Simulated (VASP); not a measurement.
Set up this calculation in VASP 6.6.1, as the native input.

```
Task                   : electric field gradients
Functional             : PBE
Potentials or basis    : VASP PAW PBE potentials, release 64 (Sn_d)
Cutoff                 : 520 eV
k mesh                 : 14 × 14 × 14
Occupations            : fermi-dirac, width 0.03 eV
Spin                   : no spin polarisation
Dipole correction      : no
Further INCAR settings : ALGO = Normal; EDIFF = 1e-08; NBANDS = 13
```

The structure of Sn lies in POSCAR:

```
Sn
1.0
    3.0877013286      0.0617540266      0.0617540266
    0.0617540266      3.0877013286      0.0617540266
    0.0617540266      0.0617540266      3.0877013286
Sn
1
Direct
    0.0000000000      0.0000000000      0.0000000000
```

The input as run:

INCAR

```
SYSTEM = Sn
PREC = Accurate
ENCUT = 520
EDIFF = 1E-8
ISMEAR = -1
SIGMA = 0.03
LREAL = .False.
LASPH = .True.
NELM = 80
ALGO = Normal
ISIF = 2
LWAVE = .False.
LCHARG = .False.
GGA = PE
LEFG = .True.
NBANDS = 13
```

KPOINTS

```
regular mesh
0
Gamma
  14 14 14
  0 0 0
```

Potentials or basis: VASP PAW PBE potentials, release 64 (Sn_d).

Command:

```bash
$ cat potpaw_PBE.64/Sn_d/POTCAR > POTCAR
$ mpirun -np 1 vasp_std > vasp.out
```

Results of the run:

```yaml
Pressure: 0.0 GPa
Band_gap_on_the_k_mesh: zero (bands 7 and 8 overlap by 7.05 eV)
Largest_electric_field_gradient_by_atom: Sn -27.0 V/Å²
```

Caveat: without QUAD_EFG the Cq values of the log hold for a quadrupole moment of 1 mb, not for the nuclei; spin-orbit coupling is left out, which moves the levels of the heavy elements.

It took 35 s on 1 thread of Intel(R) Xeon(R) Platinum 8488C (Sapphire Rapids), with other jobs on the host, peak memory 0.21 GiB.
